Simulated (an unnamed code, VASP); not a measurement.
**CsI: VASP beside the unnamed code**

INCAR

```
PREC = Accurate ; ENCUT = 400
EDIFF = 1E-8 ; ISMEAR = 0
SIGMA = 0.1 ; LREAL = F
LASPH = T ; NELM = 120
ALGO = Normal ; ISIF = 2
LWAVE = F ; LCHARG = F
GGA = PS ; LEFG = T
NBANDS = 15 ; GGA_COMPAT = F
```

KPOINTS

```
Automatic mesh
0
Gamma
  4 4 4
```

POSCAR

```
CsI
1.0
    0.0000000000      3.8880853703      3.8880853703
    3.8880853703      0.0000000000      3.8880853703
    3.8880853703      3.8880853703      0.0000000000
Cs I
1 1
Direct
    0.0000000000      0.0000000000      0.0000000000
    0.5000000000      0.5000000000      0.5000000000
```

Input for the unnamed code:

```yaml
crystal:
  lattice:
    - [0.0, 3.8880853703, 3.8880853703]
    - [3.8880853703, 0.0, 3.8880853703]
    - [3.8880853703, 3.8880853703, 0.0]
  atoms:
    - { symbol: Cs, position: [0.0, 0.0, 0.0] }
    - { symbol: I, position: [0.5, 0.5, 0.5] }
basis:
  ecutwfc: 420
kpoints:
  mp_grid: { grid: [4, 4, 4] }
hamiltonian:
  xc: pbesol
scf:
  occupations: { method: gaussian, width: 0.1 }
output:
  forces: true
  stress: true
  eigenvalues: true
  efg: {}
```

Alike in both runs: task electric field gradients; functional PBEsol; k mesh 4 × 4 × 4; occupations gaussian, width 0.1 eV; no spin polarisation.

|  | VASP | unnamed code |
| --- | --- | --- |
| version | VASP 6.6.1 | unnamed code |
| potentials or method | VASP PAW PBE potentials, release 64 (Cs_sv, I), cutoff 400 eV | scalar-relativistic, plane waves, PAW |
| valence electrons in the cell | 16 | 26 |

VASP gave:

| Item | Value |
| --- | --- |
| gap on the k mesh at the Fermi level (eV) | 3.80 |
| least direct gap on the mesh (eV) | 3.80 |
| pressure (GPa) | -0.4 |

Problem. Which values does the unnamed code return?

Solution. gap on the k mesh at the Fermi level (eV): 3.81; least direct gap on the mesh (eV): 3.81; pressure (GPa): -0.5.

VASP's potentials were made for PBE, not for PBEsol. VASP's potentials hold 16 valence electrons a cell and the unnamed code's 26, so a difference there can come from the potentials and not from the codes.

Spin-orbit coupling is off throughout.

How long it took:

- unnamed code: 6.6 s of wall time on 1 thread (processor not recorded), started by `dft run input.yaml --threads 1 --pin off --max-ram 1331MiB --backend cpu --events-out ev --progress --plain --runs-dir out`.

Each run was timed once on a host shared with other jobs, which can slow it. A time includes anything else that the run computed. The unnamed code was a development build.
